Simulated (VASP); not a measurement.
# KBr in VASP: notebook

Runs on KBr. Level: PBE. Tasks: single point.

Everything below comes from runs of VASP 6.6.1. Logs are shortened: lines on timing, memory, paths and dates and some standing lists are left out, and cuts for length are marked.

## (1) The cell of the first run

The structure is tetragonal, space group I4mm (No. 107). The conventional cell has a = 4.656 Å, b = 4.656 Å, c = 6.585 Å, α = 90.00°, β = 90.00°, γ = 90.00°. K (site symmetry 4mm) has 6 Br at 3.25 to 3.34 Å within 4.3 Å. Br (site symmetry 4mm) has 6 K at 3.25 to 3.34 Å within 4.3 Å.

## (2) Single point, PBE (one atom moved)

The input, INCAR:

```
ALGO     = Normal         # electronic algorithm
EDIFF    = 1E-6           # SCF threshold, eV
ENCUT    = 500            # plane-wave cutoff, eV
GGA      = PE             # functional
GGA_COMPAT= F            
ISIF     = 2              # what is computed and relaxed
ISMEAR   = 0              # smearing method
LASPH    = T              # aspherical terms in the spheres
LCHARG   = T              # write CHGCAR
LELF     = T              # ELF
LREAL    = F              # projectors in reciprocal space
LVHAR    = T            
LWAVE    = F              # write WAVECAR
NBANDS   = 15             # bands
NELM     = 120            # most SCF steps
PREC     = Accurate       # precision mode
SIGMA    = 0.02           # smearing width, eV
```

The input, KPOINTS:

```
k-points
0
Gamma
  6 6 6
```

The input, POSCAR:

```
KBr
1.0
    0.0000000000      3.2925000000      3.2925000000
    3.2925000000      0.0000000000      3.2925000000
    3.2925000000      3.2925000000      0.0000000000
K Br
1 1
Direct
    0.0068337130      0.0068337130     -0.0068337130
    0.5000000000      0.5000000000      0.5000000000
```

Potentials or basis: VASP PAW PBE potentials, release 64 (K_sv, Br).

On the command line:

```bash
$ cat potpaw_PBE.64/K_sv/POTCAR potpaw_PBE.64/Br/POTCAR > POTCAR
$ mpirun -np 1 vasp_std > vasp.out
```

OUTCAR:

```text
EDIFF = 1E-6
   ENCUT = 500
   GGA = PE
   ISIF = 2
   ISMEAR = 0
   LASPH = T
   LREAL = F
   NELM = 120
   PREC = Accurate

 ion  position               nearest neighbor table
   1  0.007  0.007  0.993-   2 3.25   2 3.29   2 3.29   2 3.29   2 3.29
   2  0.500  0.500  0.500-   1 3.25   1 3.29   1 3.29   1 3.29   1 3.29

  LATTYP: Found a face centered cubic cell.
 ALAT       =     6.5850000000

  Lattice vectors:

 A1 = (   0.0000000000,   3.2925000000,   3.2925000000)
 A2 = (   3.2925000000,   0.0000000000,   3.2925000000)
 A3 = (   3.2925000000,   3.2925000000,   0.0000000000)

Analysis of symmetry for initial positions (statically):
=====================================================================
 Subroutine PRICEL returns:
 Original cell was already a primitive cell.

 Routine SETGRP: Setting up the symmetry group for a
 face centered cubic supercell.

 Subroutine GETGRP returns: Found  8 space group operations
 (whereof  8 operations were pure point group operations)
 out of a pool of 48 trial point group operations.

The static configuration has the point symmetry C_4v.

Analysis of symmetry for dynamics (positions and initial velocities):
=====================================================================
 Subroutine PRICEL returns:
 Original cell was already a primitive cell.

 Routine SETGRP: Setting up the symmetry group for a
 face centered cubic supercell.

 Subroutine GETGRP returns: Found  8 space group operations
 (whereof  8 operations were pure point group operations)
 out of a pool of 48 trial point group operations.

The dynamic configuration has the point symmetry C_4v.

 Subroutine INISYM returns: Found  8 space group operations
 (whereof  8 operations are pure point group operations),
 and found     1 'primitive' translations

----------------------------------------------------------------------------------------

                                     Primitive cell

  volume of cell :      71.3851

  direct lattice vectors                    reciprocal lattice vectors
     0.000000000  3.292500000  3.292500000    -0.151860289  0.151860289  0.151860289
     3.292500000  0.000000000  3.292500000     0.151860289 -0.151860289  0.151860289
     3.292500000  3.292500000  0.000000000     0.151860289  0.151860289 -0.151860289

  length of vectors
     4.656298154  4.656298154  4.656298154     0.263029735  0.263029735  0.263029735

  position of ions in fractional coordinates (direct lattice)
     0.006833713  0.006833713  0.993166287
     0.500000000  0.500000000  0.500000000

  ion indices of the primitive-cell ions
   primitive index   ion index
                 1           1
                 2           2

----------------------------------------------------------------------------------------

 KPOINTS: k-points

Automatic generation of k-mesh.
 Grid dimensions read from file:
 generate k-points for:    6    6    6

 Generating k-lattice:

  Cartesian coordinates                     Fractional coordinates (reciprocal lattice)
    -0.025310048  0.025310048  0.025310048     0.166666667  0.000000000  0.000000000
     0.025310048 -0.025310048  0.025310048     0.000000000  0.166666667  0.000000000
     0.025310048  0.025310048 -0.025310048     0.000000000  0.000000000  0.166666667

  Length of vectors
     0.043838289  0.043838289  0.043838289

  Shift w.r.t. Gamma in fractional coordinates (k-lattice)
     0.000000000  0.000000000  0.000000000

 Subroutine IBZKPT returns following result:
 ===========================================

 Found     30 irreducible k-points:

 Following reciprocal coordinates:
            Coordinates               Weight
  0.000000  0.000000  0.000000      1.000000
  0.166667  0.000000  0.000000      8.000000
  0.333333  0.000000  0.000000      8.000000
  0.500000  0.000000  0.000000      4.000000
  0.166667  0.166667  0.000000      2.000000
  0.000000  0.166667  0.166667      4.000000
[... 16 lines left out ...]
  0.500000  0.333333  0.166667      8.000000
  0.166667  0.500000  0.333333      8.000000
 [... further k-points ...]
   k-points           NKPTS =     30   k-points in BZ     NKDIM =     30   number of bands    NBANDS=     15
   number of dos      NEDOS =    301   number of ions     NIONS =      2
   total plane-waves  NPLWV =  46656
   dimension x,y,z NGX =    36 NGY =   36 NGZ =   36
   dimension x,y,z NGXF=    72 NGYF=   72 NGZF=   72
   ions per type =               1   1
   NGX,Y,Z   is equivalent  to a cutoff of  12.85, 12.85, 12.85 a.u.
   NGXF,Y,Z  is equivalent  to a cutoff of  25.71, 25.71, 25.71 a.u.
 SYSTEM =  unknown system
   PREC   = accura    normal or accurate (medium, high low for compatibility)
   ISTART =      0    job   : 0-new  1-cont  2-samecut
   ICHARG =      2    charge: 1-file 2-atom 10-const
   ISPIN  =      1    spin polarized calculation?
   LNONCOLLINEAR =      F non collinear calculations
   LSORBIT =      F    spin-orbit coupling
   LASPH  =      T    aspherical Exc in radial PAW
   ENCUT  =  500.0 eV  36.75 Ry    6.06 a.u.   8.49  8.49  8.49*2*pi/ulx,y,z
   NELM   =    120;   NELMIN=  2; NELMDL= -5     # of ELM steps
   EDIFF  = 0.1E-05   stopping-criterion for ELM
   LREAL  =      F    real-space projection
[... 7 lines left out ...]
   TEBEG  =    0.0;   TEEND  =   0.0 temperature during run
   PSTRESS=    0.0 pullay stress
   NELECT =      16.0000    total number of electrons
   NUPDOWN=      -1.0000    fix difference up-down
   EMIN   =  10.00;   EMAX   =-10.00  energy-range for DOS
   EFERMI =   0.00;   METHOD = LEGACY
   ISMEAR =     0;   SIGMA  =   0.02  broadening in eV -4-tet -1-fermi 0-gaus
   EFERMI_NEDOS =   21; number of points for ismear=-14 and -15
   IALGO  =     38    algorithm
   IMIX   =      4    mixing-type and parameters
     AMIX     =   0.40;   BMIX     =  1.00
     AMIX_MAG =   1.60;   BMIX_MAG =  1.00
  volume/ion in A,a.u.               =      35.69       240.87
  Fermi-wavevector in a.u.,A,eV,Ry     =   0.994441  1.879221 13.454978  0.988913
  Thomas-Fermi vector in A             =   2.126392
   LORBIT       =      0    0 simple, 1 ext, 2 COOP (PROOUT), +10 PAW based schemes
   GGA     = PE    functional components
   LHFCALC =     F    Hartree Fock is set to
   AEXX    =    0.0000 exact exchange contribution
   IVDW    =     0    specifies the selected vdW correction
   LEPSILON=     F    determine dielectric tensor
   LRPA    =     F    only Hartree local field effects (RPA)
 non-spin polarized calculation
 Gauss-broadening in eV      SIGMA  =   0.02
  energy-cutoff  :      500.00
  volume of cell :       71.39
 maximum number of plane-waves:      1837
 NGX is ok and might be reduce to    36

 number of electron      15.9999999 magnetization

 Free energy of the ion-electron system (eV)
  ---------------------------------------------------
  ext. energy  EPLUGINS =         0.00000000
  ---------------------------------------------------
  free energy    TOTEN  =        -6.21116636 eV

  energy without entropy =       -6.21116636  energy(sigma->0) =       -6.21116636

 E-fermi :  -1.5765     XC(G=0):  -7.3977

 val. band max:       -1.7140848502   @ k =   0.0000   0.0000   0.0000
 cond. band min:       2.7387517022   @ k =   0.0000   0.0000   0.0000
 fundamental gap:      4.4528365524
 Fermi energy:        -1.5764862308

 k-point     1 :       0.0000    0.0000    0.0000
  band No.  band energies     occupation
      1     -29.4795      2.00000
      2     -14.0148      2.00000
      3     -12.9573      2.00000
      4     -12.9573      2.00000
      5     -12.9570      2.00000
      6      -1.7141      2.00000
      7      -1.7141      2.00000
      8      -1.7141      2.00000
      9       2.7388      0.00000
     10       5.8933      0.00000
     11       5.8940      0.00000
     12       5.8940      0.00000
     13       6.7203      0.00000
     14       6.7239      0.00000
     15       9.9024      0.00000

 k-point     2 :       0.1667    0.0000    0.0000
  band No.  band energies     occupation
      1     -29.4781      2.00000
      2     -14.0665      2.00000
      3     -12.9590      2.00000
      4     -12.9587      2.00000
      5     -12.8871      2.00000
      6      -2.0839      2.00000
      7      -1.8039      2.00000
      8      -1.8037      2.00000
      9       3.3990      0.00000
     10       5.7541      0.00000
     11       6.2189      0.00000
     12       6.2191      0.00000
     13       7.0839      0.00000
     14       7.0881      0.00000
     15      10.7933      0.00000

 k-point     3 :       0.3333    0.0000    0.0000
  band No.  band energies     occupation
      1     -29.4752      2.00000
      2     -14.1551      2.00000
      3     -12.9618      2.00000
      4     -12.9615      2.00000
      5     -12.7619      2.00000
      6      -2.6628      2.00000
      7      -1.9724      2.00000
      8      -1.9722      2.00000
      9       4.5056      0.00000
     10       6.0204      0.00000
     11       7.0899      0.00000
     12       7.0902      0.00000
     13       7.9974      0.00000
     14       8.0025      0.00000
     15       9.8208      0.00000

 k-point     4 :       0.5000    0.0000    0.0000
  band No.  band energies     occupation
      1     -29.4737      2.00000
      2     -14.1942      2.00000
      3     -12.9632      2.00000
      4     -12.9629      2.00000
      5     -12.7042      2.00000
      6      -2.9054      2.00000
      7      -2.0517      2.00000
      8      -2.0516      2.00000
      9       4.8910      0.00000
     10       6.5458      0.00000
     11       8.0526      0.00000
     12       8.0639      0.00000
     13       8.3843      0.00000
     14       8.4026      0.00000
     15       9.2657      0.00000
[... 307 lines left out ...]
 k-point    22 :       0.0000    0.5000    0.5000
  band No.  band energies     occupation
      1     -29.4720      2.00000
      2     -13.9155      2.00000
      3     -13.0503      2.00000
      4     -12.9941      2.00000
      5     -12.9932      2.00000
      6      -2.5339      2.00000
      7      -2.0024      2.00000
      8      -2.0013      2.00000
      9       4.1463      0.00000
     10       5.5094      0.00000
     11       7.6661      0.00000
     12       7.8343      0.00000
     13       7.9859      0.00000
     14       9.0837      0.00000
     15       9.0837      0.00000

 k-point    23 :       0.5000    0.3333    0.1667
  band No.  band energies     occupation
      1     -29.4733      2.00000
      2     -14.0773      2.00000
      3     -12.9976      2.00000
      4     -12.9792      2.00000
      5     -12.8310      2.00000
      6      -2.5877      2.00000
      7      -2.0920      2.00000
      8      -2.0617      2.00000
      9       5.1281      0.00000
     10       5.3760      0.00000
     11       7.1715      0.00000
     12       8.0155      0.00000
     13       8.0750      0.00000
     14       8.2641      0.00000
     15       9.3151      0.00000

 k-point    24 :       0.1667    0.5000    0.3333
  band No.  band energies     occupation
      1     -29.4733      2.00000
      2     -14.0770      2.00000
      3     -12.9975      2.00000
      4     -12.9793      2.00000
      5     -12.8311      2.00000
      6      -2.5879      2.00000
      7      -2.0924      2.00000
      8      -2.0617      2.00000
      9       5.1298      0.00000
     10       5.3775      0.00000
     11       7.1728      0.00000
     12       8.0144      0.00000
     13       8.0647      0.00000
     14       8.2751      0.00000
     15       9.3058      0.00000

 [... further k-points ...]
[... 5 lines left out ...]
  --------------------------------------------------------------------------------------
  -------------------------------------------------------------------------------------
  Total        0.3862692      0.3862692      0.4059706      0.0000000      0.0000000      0.0000000
  in kB        8.6694860      8.6694860      9.1116673      0.0000000      0.0000000      0.0000000
  external PRESSURE =       8.8168798 kB  Pullay stress =       0.0000000 kB

 VOLUME and BASIS-vectors are now :
 -----------------------------------------------------------------------------
  energy-cutoff  :      500.00
  volume of cell :       71.39
      direct lattice vectors                 reciprocal lattice vectors
     0.000000000  3.292500000  3.292500000    -0.151860289  0.151860289  0.151860289
     3.292500000  0.000000000  3.292500000     0.151860289 -0.151860289  0.151860289
     3.292500000  3.292500000  0.000000000     0.151860289  0.151860289 -0.151860289

 POSITION                                       TOTAL-FORCE (eV/Angst)
 -----------------------------------------------------------------------------------
      3.29250      3.29250      0.04500         0.000000      0.000000     -0.058102
      3.29250      3.29250      3.29250         0.000000      0.000000      0.058102
 -----------------------------------------------------------------------------------
    total drift:                               -0.000000     -0.000000     -0.000049

  FREE ENERGIE OF THE ION-ELECTRON SYSTEM (eV)
  ---------------------------------------------------
  free  energy   TOTEN  =        -6.2111663578 eV

  energy  without entropy=       -6.2111663578  energy(sigma->0) =       -6.21116636
```

It took 51 s on 1 thread of Intel Xeon 8259CL, shared host; peak memory 0.21 GiB.

Results:

```yaml
Free_energy: -6.2112 eV
Pressure: 0.9 GPa
Largest_force: 0.058 eV/Å
Band_gap_on_the_k_mesh: 4.45 eV
```

Forces on the atoms (eV/Å):
```
K    0.000  0.000 -0.058
Br   0.000  0.000  0.058
```

Caveat: the cell differs from its parent crystal (one atom moved).

## (3) Single point, PBE (strained and its atoms moved)

The input, INCAR:

```
SYSTEM = KBr
ALGO     = Normal         ! electronic algorithm
EDIFF    = 1E-6           ! SCF threshold, eV
ENCUT    = 500            ! plane-wave cutoff, eV
GGA      = PE             ! functional
GGA_COMPAT= .False.      
ISIF     = 2              ! what is computed and relaxed
ISMEAR   = 0              ! smearing method
LASPH    = .True.         ! aspherical terms in the spheres
LCHARG   = .False.        ! write CHGCAR
LREAL    = .False.        ! projectors in reciprocal space
LWAVE    = .False.        ! write WAVECAR
NBANDS   = 15             ! bands
NELM     = 120            ! most SCF steps
PREC     = Accurate       ! precision mode
SIGMA    = 0.02           ! smearing width, eV
```

The input, KPOINTS:

```
k-points
0
Gamma
  6 6 6
  0 0 0
```

The input, POSCAR:

```
KBr
1.0
   -0.0008560500      3.4055315250      3.5043065250
    3.4055315250     -0.0008560500      3.5043065250
    3.4088898750      3.4088898750     -0.0042144000
K Br
1 1
Direct
   -0.0064428864      0.0064428864      0.0000000000
    0.5064428864      0.4935571136      0.5000000000
```

Potentials or basis: VASP PAW PBE potentials, release 64 (K_sv, Br).

On the command line:

```bash
$ cat potpaw_PBE.64/K_sv/POTCAR potpaw_PBE.64/Br/POTCAR > POTCAR
$ mpirun -np 1 vasp_std > vasp.out
```

Wall time 98 s (1 thread of Intel Xeon 8259CL, shared host); peak memory 0.25 GiB.

Results (log left out):

```yaml
Free_energy: -6.2037 eV
Pressure: -0.8 GPa
Largest_force: 0.048 eV/Å
Band_gap_on_the_k_mesh: 4.12 eV
```

Forces in eV/Å, atoms in the order of the input:
```
K   -0.034  0.034  0.000
Br   0.034 -0.034  0.000
```

Stress tensor (GPa, compression positive):
```
-0.66  0.00  0.01
 0.00 -0.66  0.01
 0.01  0.01 -1.11
```

Levels at points of the mesh, in eV from the valence-band top:
| k point | band 4 | band 5 | band 6 | band 7 | band 8 | band 9 | band 10 | band 11 | band 12 | band 13 |
| --- | --- | --- | --- | --- | --- | --- | --- | --- | --- | --- |
| (0.00, 0.00, 0.00) | -11.53 | -11.53 | 0.00 | 0.00 | 0.00 | 4.12 | 7.45 | 7.60 | 7.61 | 8.24 |
| (0.50, 0.00, 0.00) | -11.53 | -11.32 | -0.95 | -0.25 | -0.25 | 6.32 | 7.74 | 9.40 | 9.41 | 9.57 |
| (0.50, 0.50, 0.00) | -11.55 | -11.55 | -0.70 | -0.23 | -0.22 | 5.99 | 6.72 | 8.73 | 9.10 | 9.22 |
| (0.00, 0.00, 0.50) | -11.53 | -11.32 | -0.96 | -0.24 | -0.24 | 6.32 | 7.73 | 9.38 | 9.39 | 9.60 |
| (0.50, 0.00, 0.50) | -11.56 | -11.56 | -0.68 | -0.27 | -0.24 | 5.96 | 6.77 | 8.85 | 9.16 | 9.27 |
| (0.50, 0.50, 0.50) | -11.53 | -11.32 | -0.95 | -0.25 | -0.24 | 6.31 | 7.74 | 9.38 | 9.39 | 9.59 |

Caveat: the cell differs from its parent crystal (strained and its atoms moved).
